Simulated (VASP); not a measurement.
# MoS2 (P6_3/mmc) in VASP: single point with PBEsol

Aim: the single point of MoS2 with PBEsol.

Everything below comes from runs of VASP 6.6.1. Logs are shortened: lines on timing, memory, paths and dates and some standing lists are left out, and cuts for length are marked.

**What was measured.**

“Multiwavelength excitation Raman Scattering Analysis of bulk and 2 dimensional MoS2: Vibrational properties of atomically thin MoS2 layers”, 2015, arxiv:1506.03228 reports, for a bulk crystal of MoS2 at 300 K: band gap 1.3 eV (indirect).

The results are compared with them further down.

### 1 The cell of the first run

The structure is hexagonal, space group P6_3/mmc (No. 194). The conventional cell has a = 3.141 Å, b = 3.141 Å, c = 12.581 Å, α = 90.00°, β = 90.00°, γ = 120.00°. Within 3.2 Å of Mo (site symmetry -6m2) lie 6 S at 2.39 Å and 6 Mo at 3.14 Å. Within 3.2 Å of S (site symmetry 3m) lie 3 Mo at 2.39 Å and 7 S at 3.12 to 3.14 Å.

### 2 Single point, PBEsol

Contents of INCAR:

```
ALGO = Normal ; EDIFF = 1E-6
ENCUT = 500 ; GGA = PS
GGA_COMPAT = False ; ISIF = 2
ISMEAR = 0 ; LASPH = True
LCHARG = False ; LREAL = False
LWAVE = False ; NBANDS = 35
NELM = 120 ; PREC = Accurate
SIGMA = 0.02
```

Contents of KPOINTS:

```
k-points
0
Gamma
  12 12 2
```

Contents of POSCAR:

```
MoS2
1.0
    3.1414007819      0.0000000000      0.0000000000
   -1.5707003910      2.7205328806      0.0000000000
    0.0000000000      0.0000000000     12.5813798109
Mo S
2 4
Direct
    0.3333333333      0.6666666667      0.2500000000
    0.6666666667      0.3333333333      0.7500000000
    0.3333333333      0.6666666667      0.6260815411
    0.6666666667      0.3333333333      0.1260815411
    0.3333333333      0.6666666667      0.8739184589
    0.6666666667      0.3333333333      0.3739184589
```

Potentials or basis: VASP PAW PBE potentials, release 64 (Mo_sv, S).

Launch:

```console
$ cat potpaw_PBE.64/Mo_sv/POTCAR potpaw_PBE.64/S/POTCAR > POTCAR
$ mpirun -np 1 vasp_std > vasp.out
```

OUTCAR:

```text
EDIFF = 1E-6
   ENCUT = 500
   GGA = PS
   ISIF = 2
   ISMEAR = 0
   LASPH = True
   LREAL = False
   NELM = 120
   PREC = Accurate

 ion  position               nearest neighbor table
   1  0.333  0.667  0.250-   4 2.39   6 2.39   4 2.39   6 2.39   4 2.39   6 2.39
   2  0.667  0.333  0.750-   3 2.39   5 2.39   3 2.39   5 2.39   3 2.39   5 2.39
   3  0.333  0.667  0.626-   2 2.39   2 2.39   2 2.39
   4  0.667  0.333  0.126-   1 2.39   1 2.39   1 2.39
   5  0.333  0.667  0.874-   2 2.39   2 2.39   2 2.39
   6  0.667  0.333  0.374-   1 2.39   1 2.39   1 2.39

  LATTYP: Found a hexagonal cell.
 ALAT       =     3.1414007819
 C/A-ratio  =     4.0050221810

  Lattice vectors:

 A1 = (   3.1414007819,   0.0000000000,   0.0000000000)
 A2 = (  -1.5707003910,   2.7205328806,   0.0000000000)
 A3 = (   0.0000000000,   0.0000000000,  12.5813798109)

Analysis of symmetry for initial positions (statically):
=====================================================================
 Subroutine PRICEL returns:
 Original cell was already a primitive cell.

 Routine SETGRP: Setting up the symmetry group for a
 hexagonal supercell.

 Subroutine GETGRP returns: Found 24 space group operations
 (whereof 12 operations were pure point group operations)
 out of a pool of 24 trial point group operations.

The static configuration has the point symmetry D_3d.
 The point group associated with its full space group is D_6h.

Analysis of symmetry for dynamics (positions and initial velocities):
=====================================================================
 Subroutine PRICEL returns:
 Original cell was already a primitive cell.

 Routine SETGRP: Setting up the symmetry group for a
 hexagonal supercell.

 Subroutine GETGRP returns: Found 24 space group operations
 (whereof 12 operations were pure point group operations)
 out of a pool of 24 trial point group operations.

The dynamic configuration has the point symmetry D_3d.
 The point group associated with its full space group is D_6h.

 Subroutine INISYM returns: Found 24 space group operations
 (whereof 12 operations are pure point group operations),
 and found     1 'primitive' translations
[... 99 lines left out ...]
   LSORBIT =      F    spin-orbit coupling
   LASPH  =      T    aspherical Exc in radial PAW
   ENCUT  =  500.0 eV  36.75 Ry    6.06 a.u.   5.73  5.73 22.94*2*pi/ulx,y,z
   NELM   =    120;   NELMIN=  2; NELMDL= -5     # of ELM steps
   EDIFF  = 0.1E-05   stopping-criterion for ELM
   LREAL  =      F    real-space projection
   EDIFFG = 0.1E-04   stopping-criterion for IOM
   NSW    =      0    number of steps for IOM
   IBRION =     -1    ionic relax: 0-MD 1-quasi-New 2-CG
   NFREE  =      0    steps in history (QN), initial steepest desc. (CG)
   ISIF   =      2    stress and relaxation
   ISYM   =      2    0-nonsym 1-usesym 2-fastsym
   POTIM  = 0.5000    time-step for ionic-motion
   TEBEG  =    0.0;   TEEND  =   0.0 temperature during run
   PSTRESS=    0.0 pullay stress
   NELECT =      52.0000    total number of electrons
   NUPDOWN=      -1.0000    fix difference up-down
   EMIN   =  10.00;   EMAX   =-10.00  energy-range for DOS
   EFERMI =   0.00;   METHOD = LEGACY
   ISMEAR =     0;   SIGMA  =   0.02  broadening in eV -4-tet -1-fermi 0-gaus
   EFERMI_NEDOS =   21; number of points for ismear=-14 and -15
   IALGO  =     38    algorithm
   IMIX   =      4    mixing-type and parameters
     AMIX     =   0.40;   BMIX     =  1.00
     AMIX_MAG =   1.60;   BMIX_MAG =  1.00
  volume/ion in A,a.u.               =      17.92       120.93
  Fermi-wavevector in a.u.,A,eV,Ry     =   1.285013  2.428322 22.466723  1.651258
  Thomas-Fermi vector in A             =   2.417172
   LORBIT       =      0    0 simple, 1 ext, 2 COOP (PROOUT), +10 PAW based schemes
   GGA     = PS    functional components
   LHFCALC =     F    Hartree Fock is set to
   AEXX    =    0.0000 exact exchange contribution
   IVDW    =     0    specifies the selected vdW correction
   LEPSILON=     F    determine dielectric tensor
   LRPA    =     F    only Hartree local field effects (RPA)
 non-spin polarized calculation
 Gauss-broadening in eV      SIGMA  =   0.02
  energy-cutoff  :      500.00
  volume of cell :      107.52
 maximum number of plane-waves:      2746
 NGX is ok and might be reduce to    24

 number of electron      52.0000003 magnetization

 Free energy of the ion-electron system (eV)
  ---------------------------------------------------
  ext. energy  EPLUGINS =         0.00000000
  ---------------------------------------------------
  free energy    TOTEN  =       -46.90517913 eV

  energy without entropy =      -46.90517913  energy(sigma->0) =      -46.90517913

 E-fermi :   7.5183     XC(G=0): -10.9232

 val. band max:        7.2570239946   @ k =   0.0000   0.0000   0.0000
 cond. band min:       8.2529983305   @ k =   0.1667   0.1667   0.0000
 fundamental gap:      0.9959743359
 Fermi energy:         7.5182956848

 k-point     1 :       0.0000    0.0000    0.0000
  band No.  band energies     occupation
      1     -54.0251      2.00000
      2     -54.0251      2.00000
      3     -28.2365      2.00000
      4     -28.2365      2.00000
      5     -27.9739      2.00000
      6     -27.9739      2.00000
[... 901 lines left out ...]
     34      10.9281      0.00000
     35      14.0744      0.00000

 [... further k-points ...]

------------------------ aborting loop because EDIFF is reached ----------------------------------------

  FORCE on cell =-STRESS in cart. coord.  units (eV):
  Direction    XX          YY          ZZ          XY          YZ          ZX
  --------------------------------------------------------------------------------------
  -------------------------------------------------------------------------------------
  Total       -0.0071136     -0.0071136     -0.0306420      0.0000000      0.0000000      0.0000000
  in kB       -0.1059978     -0.1059978     -0.4565857      0.0000000      0.0000000      0.0000000
  external PRESSURE =      -0.2228604 kB  Pullay stress =       0.0000000 kB

 VOLUME and BASIS-vectors are now :
 -----------------------------------------------------------------------------
  energy-cutoff  :      500.00
  volume of cell :      107.52
      direct lattice vectors                 reciprocal lattice vectors
     3.141400782  0.000000000  0.000000000     0.318329328  0.183787523  0.000000000
    -1.570700391  2.720532881  0.000000000     0.000000000  0.367575046  0.000000000
     0.000000000  0.000000000 12.581379811     0.000000000  0.000000000  0.079482538

 POSITION                                       TOTAL-FORCE (eV/Angst)
 -----------------------------------------------------------------------------------
     -0.00000      1.81369      3.14534        -0.000000      0.000000      0.000000
      1.57070      0.90684      9.43603         0.000000     -0.000000      0.000000
     -0.00000      1.81369      7.87697        -0.000000     -0.000000     -0.000883
      1.57070      0.90684      1.58628        -0.000000      0.000000     -0.000883
     -0.00000      1.81369     10.99510         0.000000     -0.000000      0.000883
      1.57070      0.90684      4.70441         0.000000      0.000000      0.000883
 -----------------------------------------------------------------------------------
    total drift:                               -0.000000      0.000000     -0.000000

  FREE ENERGIE OF THE ION-ELECTRON SYSTEM (eV)
  ---------------------------------------------------
  free  energy   TOTEN  =       -46.9051791279 eV

  energy  without entropy=      -46.9051791279  energy(sigma->0) =      -46.90517913
```

stdout:

```text
POSCAR found type information on POSCAR MoS
 POSCAR found :  2 types and       6 ions
 scaLAPACK will be used
 -----------------------------------------------------------------------------
|                                                                             |
|                                                                             |
|     You enforced a specific xc type in the INCAR file but a different       |
|     I HOPE YOU KNOW WHAT YOU ARE DOING!                                     |
|                                                                             |
 -----------------------------------------------------------------------------

 LDA part: xc-table for (Slater+PW92), standard interpolation
 POSCAR, INCAR and KPOINTS ok, starting setup
 FFT: planning ... GRIDC
 FFT: planning ... GRID_SOFT
 FFT: planning ... GRID
 WAVECAR not read
 entering main loop
```

Run time: 6.6 min. Hardware: 1 thread of Intel Xeon 8259CL, shared host; peak memory 0.25 GiB.

Results:

| Item | Value |
| --- | --- |
| Free energy | -46.9052 eV |
| Pressure | 0.0 GPa |
| Band gap on the k mesh | 1.00 eV (least direct gap 1.75 eV) |

Caveat: the PAW data sets were made with another functional, which shifts forces and pressure a little; this functional lacks dispersion, which binds layers or chains, so the pressure and a relaxed spacing across them are unreliable.

### 3 Against experiment

Step 2. Against the measured gap of MoS2, 1.3 eV (indirect; 300 K; “Multiwavelength excitation Raman Scattering Analysis of bulk and 2 dimensional MoS2: Vibrational properties of atomically thin MoS2 layers”, 2015, arxiv:1506.03228), the calculated 1.00 eV is off by -0.30 eV. Spin-orbit coupling on Mo is left out. The value is that of PBEsol on a finite k mesh, which can miss the band edges, without temperature or zero-point motion. Semilocal functionals fall short of measured gaps as a rule.
